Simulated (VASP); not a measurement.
# Al (P6_3/mmc) in VASP: phonons with PBE+D3(BJ)

Aim: the phonons of Al with PBE+D3(BJ).

Program: VASP 6.6.1. These are calculated values, not measurements. Logs are shortened: lines on timing, memory, paths and dates and some standing lists are left out, and cuts for length are marked.

## (1) The cell of the first run

The structure is hexagonal, space group P6_3/mmc (No. 194). Conventional cell: a = 2.814 Å, b = 2.814 Å, c = 9.241 Å, α = 90.00°, β = 90.00°, γ = 120.00°. Al (site symmetry -3m) has 12 Al at 2.81 to 2.82 Å within 3.7 Å. Within 3.7 Å of Al (site symmetry -6m2) lie 12 Al at 2.81 to 2.82 Å.

This isn't the form of Al at room conditions, which is fcc.

## (2) Phonons, PBE+D3(BJ)

The input, INCAR:

```
SYSTEM = Al
ALGO = Normal
EDIFF = 1E-8
ENCUT = 520
GGA = PE
IBRION = 6
ISIF = 2
ISMEAR = 0
IVDW = 12
LASPH = .True.
LCHARG = .False.
LREAL = .False.
LWAVE = .False.
NELM = 100
NFREE = 2
NSW = 1
POTIM = 0.015
PREC = Accurate
SIGMA = 0.15
```

The input, KPOINTS:

```
k-points
0
Gamma
  18 18 4
  0 0 0
```

The input, POSCAR:

```
Al
1.0
    2.8144222649      0.0000000000      0.0000000000
   -1.4072111325      2.4373611784      0.0000000000
    0.0000000000      0.0000000000      9.2410470711
Al
4
Direct
    0.0000000000      0.0000000000      0.0000000000
    0.3333333333      0.6666666667      0.2500000000
    0.0000000000      0.0000000000      0.5000000000
    0.6666666667      0.3333333333      0.7500000000
```

Potentials or basis: VASP PAW PBE potentials, release 64 (Al).

Launch:

```sh
$ cat potpaw_PBE.64/Al/POTCAR > POTCAR
$ mpirun -np 1 vasp_std > vasp.out
```

OUTCAR:

```text
SYSTEM = Al
   EDIFF = 1E-8
   ENCUT = 520
   GGA = PE
   IBRION = 6
   ISIF = 2
   ISMEAR = 0
   IVDW = 12
   LASPH = .True.
   LREAL = .False.
   NELM = 100
   NFREE = 2
   NSW = 1
   POTIM = 0.015
   PREC = Accurate
 IVDW          = 12

 ion  position               nearest neighbor table
   1  0.000  0.000  0.000-   2 2.82   4 2.82   4 2.82   2 2.82   4 2.82   2 2.82
   2  0.333  0.667  0.250-   1 2.82   3 2.82   1 2.82   3 2.82   1 2.82   3 2.82
   3  0.000  0.000  0.500-   2 2.82   4 2.82   4 2.82   2 2.82   4 2.82   2 2.82
   4  0.667  0.333  0.750-   1 2.82   3 2.82   1 2.82   3 2.82   1 2.82   3 2.82

  LATTYP: Found a hexagonal cell.
 ALAT       =     2.8144222649
 C/A-ratio  =     3.2834614714

  Lattice vectors:

 A1 = (   2.8144222649,   0.0000000000,   0.0000000000)
 A2 = (  -1.4072111325,   2.4373611784,   0.0000000000)
 A3 = (   0.0000000000,   0.0000000000,   9.2410470711)

Analysis of symmetry for initial positions (statically):
=====================================================================
 Subroutine PRICEL returns:
 Original cell was already a primitive cell.

 Routine SETGRP: Setting up the symmetry group for a
 hexagonal supercell.

 Subroutine GETGRP returns: Found 24 space group operations
 (whereof 12 operations were pure point group operations)
 out of a pool of 24 trial point group operations.

The static configuration has the point symmetry D_3d.
 The point group associated with its full space group is D_6h.

Analysis of symmetry for dynamics (positions and initial velocities):
=====================================================================
 Subroutine PRICEL returns:
 Original cell was already a primitive cell.

 Routine SETGRP: Setting up the symmetry group for a
 hexagonal supercell.

 Subroutine GETGRP returns: Found 24 space group operations
 (whereof 12 operations were pure point group operations)
 out of a pool of 24 trial point group operations.

The dynamic configuration has the point symmetry D_3d.
 The point group associated with its full space group is D_6h.

 Subroutine INISYM returns: Found 24 space group operations
 (whereof 12 operations are pure point group operations),
 and found     1 'primitive' translations

----------------------------------------------------------------------------------------

                                     Primitive cell

  volume of cell :      63.3914

  direct lattice vectors                    reciprocal lattice vectors
     2.814422265  0.000000000  0.000000000     0.355312709  0.205139888  0.000000000
    -1.407211133  2.437361178  0.000000000     0.000000000  0.410279777  0.000000000
     0.000000000  0.000000000  9.241047071     0.000000000  0.000000000  0.108212846

  length of vectors
     2.814422265  2.814422265  9.241047071     0.410279777  0.410279777  0.108212846

  position of ions in fractional coordinates (direct lattice)
     0.000000000  0.000000000  0.000000000
     0.333333333  0.666666667  0.250000000
     0.000000000  0.000000000  0.500000000
     0.666666667  0.333333333  0.750000000

  ion indices of the primitive-cell ions
   primitive index   ion index
                 1           1
                 2           2
                 3           3
                 4           4

----------------------------------------------------------------------------------------

 KPOINTS: k-points

Automatic generation of k-mesh.
 Grid dimensions read from file:
 generate k-points for:   18   18    4

 Generating k-lattice:

  Cartesian coordinates                     Fractional coordinates (reciprocal lattice)
     0.019739595  0.011396660  0.000000000     0.055555556  0.000000000  0.000000000
     0.000000000  0.022793321  0.000000000     0.000000000  0.055555556  0.000000000
     0.000000000  0.000000000  0.027053211     0.000000000  0.000000000  0.250000000

  Length of vectors
     0.022793321  0.022793321  0.027053211

  Shift w.r.t. Gamma in fractional coordinates (k-lattice)
     0.000000000  0.000000000  0.000000000

 Subroutine IBZKPT returns following result:
 ===========================================

 Found    111 irreducible k-points:

 Following reciprocal coordinates:
            Coordinates               Weight
  0.000000  0.000000  0.000000      1.000000
  0.055556  0.000000  0.000000      6.000000
  0.111111  0.000000  0.000000      6.000000
  0.166667  0.000000  0.000000      6.000000
  0.222222  0.000000  0.000000      6.000000
  0.277778  0.000000  0.000000      6.000000
[... 16 lines left out ...]
  0.333333  0.111111  0.000000     12.000000
  0.388889  0.111111  0.000000     12.000000
 [... further k-points ...]
   k-points           NKPTS =    111   k-points in BZ     NKDIM =    111   number of bands    NBANDS=     10
   number of dos      NEDOS =    301   number of ions     NIONS =      4
   total plane-waves  NPLWV =  40320
   dimension x,y,z NGX =    24 NGY =   24 NGZ =   70
   dimension x,y,z NGXF=    48 NGYF=   48 NGZF=  140
   ions per type =               4
   NGX,Y,Z   is equivalent  to a cutoff of  14.18, 14.18, 12.59 a.u.
   NGXF,Y,Z  is equivalent  to a cutoff of  28.35, 28.35, 25.19 a.u.
 SYSTEM =  Al
   PREC   = accura    normal or accurate (medium, high low for compatibility)
   ISTART =      0    job   : 0-new  1-cont  2-samecut
   ICHARG =      2    charge: 1-file 2-atom 10-const
   ISPIN  =      1    spin polarized calculation?
   LNONCOLLINEAR =      F non collinear calculations
   LSORBIT =      F    spin-orbit coupling
   LASPH  =      T    aspherical Exc in radial PAW
   ENCUT  =  520.0 eV  38.22 Ry    6.18 a.u.   5.23  5.23 17.18*2*pi/ulx,y,z
   NELM   =    100;   NELMIN=  2; NELMDL= -5     # of ELM steps
   EDIFF  = 0.1E-07   stopping-criterion for ELM
   LREAL  =      F    real-space projection
   EDIFFG = 0.1E-06   stopping-criterion for IOM
   NSW    =     85    number of steps for IOM
   IBRION =      6    ionic relax: 0-MD 1-quasi-New 2-CG
   NFREE  =      2    steps in history (QN), initial steepest desc. (CG)
   ISIF   =      2    stress and relaxation
   ISYM   =      2    0-nonsym 1-usesym 2-fastsym
   POTIM  = 0.0150    time-step for ionic-motion
   TEBEG  =    0.0;   TEEND  =   0.0 temperature during run
   PSTRESS=    0.0 pullay stress
   NELECT =      12.0000    total number of electrons
   NUPDOWN=      -1.0000    fix difference up-down
   EMIN   =  10.00;   EMAX   =-10.00  energy-range for DOS
   EFERMI =   0.00;   METHOD = LEGACY
   ISMEAR =     0;   SIGMA  =   0.15  broadening in eV -4-tet -1-fermi 0-gaus
   EFERMI_NEDOS =   21; number of points for ismear=-14 and -15
   IALGO  =     38    algorithm
   IMIX   =      4    mixing-type and parameters
     AMIX     =   0.40;   BMIX     =  1.00
     AMIX_MAG =   1.60;   BMIX_MAG =  1.00
  volume/ion in A,a.u.               =      15.85       106.95
  Fermi-wavevector in a.u.,A,eV,Ry     =   0.939994  1.776331 12.021957  0.883589
  Thomas-Fermi vector in A             =   2.067362
   LORBIT       =      0    0 simple, 1 ext, 2 COOP (PROOUT), +10 PAW based schemes
   GGA     = PE    functional components
   LHFCALC =     F    Hartree Fock is set to
   AEXX    =    0.0000 exact exchange contribution
   IVDW    =    12    specifies the selected vdW correction
   LEPSILON=     F    determine dielectric tensor
   LRPA    =     F    only Hartree local field effects (RPA)
 finite differences with symmetry
 non-spin polarized calculation
 Gauss-broadening in eV      SIGMA  =   0.15
  energy-cutoff  :      520.00
  volume of cell :       63.39
 maximum number of plane-waves:      1724
 NGX is ok and might be reduce to    24

--------------------------------------- Ionic step        1  -------------------------------------------

 number of electron      12.0000000 magnetization

 Free energy of the ion-electron system (eV)
  ---------------------------------------------------
  ext. energy  EPLUGINS =         0.00000000
  ---------------------------------------------------
  free energy    TOTEN  =       -14.91271586 eV

  energy without entropy =      -14.89454724  energy(sigma->0) =      -14.90363155

------------------------ aborting loop because EDIFF is reached ----------------------------------------

 Edisp (eV)   -1.40282

 E8    (eV) :    -0.6276
[... 327 lines left out ...]
--------------------------------------- Ionic step        9  -------------------------------------------

 number of electron      12.0000000 magnetization

 Free energy of the ion-electron system (eV)
  ---------------------------------------------------
  ext. energy  EPLUGINS =         0.00000000
  ---------------------------------------------------
  free energy    TOTEN  =       -14.91208026 eV

  energy without entropy =      -14.89389907  energy(sigma->0) =      -14.90298967

 E-fermi :   8.3968     XC(G=0): -10.3441

 val. band max:        8.3808717882   @ k =   0.3889   0.0556   0.0000
 cond. band min:       8.4220321769   @ k =  -0.1111   0.3889   0.2500
 fundamental gap:      0.0411603887
 Fermi energy:         8.3968446863

 k-point     1 :       0.0000    0.0000    0.0000
  band No.  band energies     occupation
      1      -2.9905      2.00000
      2      -1.2881      2.00000
      3      -1.2468      2.00000
      4       3.6442      2.00000
      5       3.9241      2.00000
      6      11.8386      0.00000
      7      11.8613      0.00000
      8      19.4943      0.00000
      9      19.4943      0.00000
     10      19.6326      0.00000
[... 287 lines left out ...]
 k-point    24 :       0.3889    0.1111    0.0000
  band No.  band energies     occupation
      1       2.0629      2.00000
      2       3.6778      2.00000
      3       3.7189      2.00000
      4       4.6822      2.00000
      5       6.3554      2.00000
      6       6.4007      2.00000
      7       8.4613      0.54356
      8       8.9239      0.00000
      9      10.7985      0.00000
     10      11.0117      0.00000

 [... further k-points ...]

------------------------ aborting loop because EDIFF is reached ----------------------------------------

 Edisp (eV)   -1.40282

 E8    (eV) :    -0.6276
[... 27 lines left out ...]
  FREE ENERGIE OF THE ION-ELECTRON SYSTEM (eV)
  ---------------------------------------------------
  free  energy   TOTEN  =       -16.3149011240 eV

  energy  without entropy=      -16.2967199431  energy(sigma->0) =      -16.30581053

 INTERNAL STRAIN TENSORS FROM DISPLACED ATOMS
 ============================================

 INTERNAL STRAIN TENSOR FOR ION    1 for displacements in x,y,z  (eV/Angst):
          X           Y           Z          XY          YZ          ZX
  --------------------------------------------------------------------------------
  x     0.00000     0.00000     0.00000     0.00000     0.00000     0.00000
  y     0.00000     0.00000     0.00000     0.00000     0.00000     0.00000
  z     0.00000     0.00000     0.00000     0.00000     0.00000     0.00000

 INTERNAL STRAIN TENSOR FOR ION    4 for displacements in x,y,z  (eV/Angst):
          X           Y           Z          XY          YZ          ZX
  --------------------------------------------------------------------------------
  x     0.00000    -0.00000     0.00000    -0.40156     0.00000     0.00000
  y    -0.40156     0.40156     0.00000    -0.00000     0.00000     0.00000
  z    -0.00000    -0.00000     0.00000     0.00000     0.00000     0.00000

 Eigenvectors and eigenvalues of the dynamical matrix
 ----------------------------------------------------

   1 f  =   10.281160 THz    64.598436 2PiTHz  342.942594 cm-1    42.519443 meV
             X         Y         Z           dx          dy          dz
      0.000000  0.000000  0.000000    -0.000000   -0.000000   -0.500001
     -0.000000  1.624907  2.310262    -0.000000   -0.000000    0.499999
      0.000000  0.000000  4.620524    -0.000000   -0.000000   -0.500001
      1.407211  0.812454  6.930785     0.000000    0.000000    0.499999
[... 50 lines left out ...]
   9 f  =    2.705217 THz    16.997379 2PiTHz   90.236322 cm-1    11.187873 meV
             X         Y         Z           dx          dy          dz
      0.000000  0.000000  0.000000    -0.585744   -0.396112    0.000000
     -0.000000  1.624907  2.310262    -0.000000    0.000000   -0.000000
      0.000000  0.000000  4.620524     0.585744    0.396112   -0.000000
      1.407211  0.812454  6.930785     0.000000   -0.000000    0.000000

  10 f/i=    0.000021 THz     0.000133 2PiTHz    0.000708 cm-1     0.000088 meV
             X         Y         Z           dx          dy          dz
      0.000000  0.000000  0.000000     0.000000    0.000000    0.499999
     -0.000000  1.624907  2.310262     0.000000    0.000000    0.500001
      0.000000  0.000000  4.620524     0.000000    0.000000    0.499999
      1.407211  0.812454  6.930785     0.000000    0.000000    0.500001

  11 f/i=    0.000246 THz     0.001548 2PiTHz    0.008220 cm-1     0.001019 meV
             X         Y         Z           dx          dy          dz
      0.000000  0.000000  0.000000     0.163240   -0.472574    0.000000
     -0.000000  1.624907  2.310262     0.163257   -0.472624    0.000000
      0.000000  0.000000  4.620524     0.163240   -0.472574    0.000000
      1.407211  0.812454  6.930785     0.163257   -0.472624    0.000000

  12 f/i=    0.000246 THz     0.001548 2PiTHz    0.008220 cm-1     0.001019 meV
             X         Y         Z           dx          dy          dz
      0.000000  0.000000  0.000000     0.472574    0.163240   -0.000000
     -0.000000  1.624907  2.310262     0.472624    0.163257   -0.000000
      0.000000  0.000000  4.620524     0.472574    0.163240   -0.000000
      1.407211  0.812454  6.930785     0.472624    0.163257   -0.000000

 ELASTIC MODULI CONTR FROM IONIC RELAXATION (kBar)
 Direction    XX          YY          ZZ          XY          YZ          ZX
 --------------------------------------------------------------------------------
 XX          -5.8609      5.8609     -0.0000      0.0000      0.0000      0.0000
 YY           5.8609     -5.8609     -0.0000      0.0000      0.0000     -0.0000
 ZZ          -0.0000     -0.0000     -0.0000      0.0000      0.0000      0.0000
 XY           0.0000      0.0000      0.0000     -5.8609      0.0000     -0.0000
 YZ           0.0000      0.0000      0.0000      0.0000      0.0000      0.0000
 ZX           0.0000     -0.0000      0.0000     -0.0000      0.0000     -0.0000
 --------------------------------------------------------------------------------
```

It took 4.3 min on 1 thread of Intel Xeon 6975P-C (Granite Rapids), shared host; peak memory 0.54 GiB.

Results:

```yaml
Highest_phonon_frequency_at_Γ: 343 cm⁻¹
Dispersion_energy_per_atom: -0.351 eV
```

Phonon frequencies in cm⁻¹ (negative: imaginary):
```tsv
q point	frequencies
(0.000, 0.000, 0.000)	0 0 0 90 90 118 118 155 155 234 237 343
```
